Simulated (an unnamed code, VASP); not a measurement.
Cd2Au: VASP beside the unnamed code

File INCAR:

```
SYSTEM = Cd2Au
  PREC = Accurate
  ENCUT = 600
  EDIFF = 1E-6
  ISMEAR = 0
  SIGMA = 0.1
  LREAL = .FALSE.
  LASPH = .TRUE.
  NELM = 80
  ALGO = Fast
  ISIF = 3
  LWAVE = .FALSE.
  LCHARG = .FALSE.
  GGA = PE
  IBRION = 2
  NSW = 90
  EDIFFG = -0.04
```

KPOINTS

```
regular mesh
0
G
  4 4 4
  0 0 0
```

File POSCAR:

```
Cd2Au
1.0
    6.0211384273      0.0000000000      0.0000000000
    0.0000000000      6.0211384273      0.0000000000
    0.0000000000      0.0000000000      3.8782212900
Cd Au
4 2
Direct
    0.3060000000      0.3060000000      0.0000000000
    0.1940000000      0.8060000000      0.5000000000
    0.6940000000      0.6940000000      0.0000000000
    0.8060000000      0.1940000000      0.5000000000
    0.0000000000      0.0000000000      0.0000000000
    0.5000000000      0.5000000000      0.5000000000
```

Input for the unnamed code:

```yaml
crystal:
  lattice:
    - [6.0211384273, 0.0, 0.0]
    - [0.0, 6.0211384273, 0.0]
    - [0.0, 0.0, 3.87822129]
  atoms:
    - { symbol: Cd, position: [0.306, 0.306, 0.0] }
    - { symbol: Cd, position: [0.194, 0.806, 0.5] }
    - { symbol: Cd, position: [0.694, 0.694, 0.0] }
    - { symbol: Cd, position: [0.806, 0.194, 0.5] }
    - { symbol: Au, position: [0.0, 0.0, 0.0] }
    - { symbol: Au, position: [0.5, 0.5, 0.5] }
basis:
  ecutwfc: 420
kpoints:
  mp_grid: { grid: [4, 4, 4] }
hamiltonian:
  xc: pbe
scf:
  occupations: { method: gaussian, width: 0.1 }
  lower_state_search: "off"
output:
  forces: true
  stress: true
  eigenvalues: true
relax:
  adjacent_minimum: "off"
  f_tol: 0.04
  max_steps: 70
  cell: { stress_tol: 0.4 }
```

Alike in both runs: task relaxation of cell and atoms; functional PBE; k mesh 4 × 4 × 4; occupations gaussian, width 0.1 eV; no spin polarisation.

|  | VASP | unnamed code |
| --- | --- | --- |
| version | VASP 6.6.1 | unnamed code |
| potentials or method | VASP PAW PBE potentials, release 64 (Cd, Au), cutoff 600 eV | scalar-relativistic, plane waves, PAW |
| valence electrons in the cell | 70 | 118 |

|  | VASP | unnamed code | unnamed code less VASP |
| --- | --- | --- | --- |
| gap on the k mesh at the Fermi level, each at its own relaxed structure (eV) | none | none | - |
| relaxed volume (Å³/atom) | 28.14 | 27.29 | -0.849 |
| relaxed length of the cell vector where the two differ most in proportion (Å) | 4.780 | 3.332 | -1.4478 |

A gap of «none» marks a metal or a gap that the smearing closes. One of these differences is far larger than is usual between the two programs; its cause wasn't traced. VASP's potentials hold 70 valence electrons a cell and the unnamed code's 118, so a difference there can come from the potentials and not from the codes.

The k mesh is coarse, so the values compare programs but aren't converged. Spin-orbit coupling is off throughout. Noted on VASP's run: the volume moved by over 15 %.

Cost of the runs:

- unnamed code: 170 s of wall time on 1 thread of an Intel Xeon Platinum 8488C (Sapphire Rapids), started by `dft run input.yaml --threads 1 --pin off --max-ram 2560MiB --backend cpu --events-out ev --progress --plain --runs-dir out`.

Each time is that of a single run on a host shared with other jobs, which can slow it. The unnamed code's time covers its whole relaxation, of 12 steps. The unnamed code was a development build. These times show the scale of the cost.
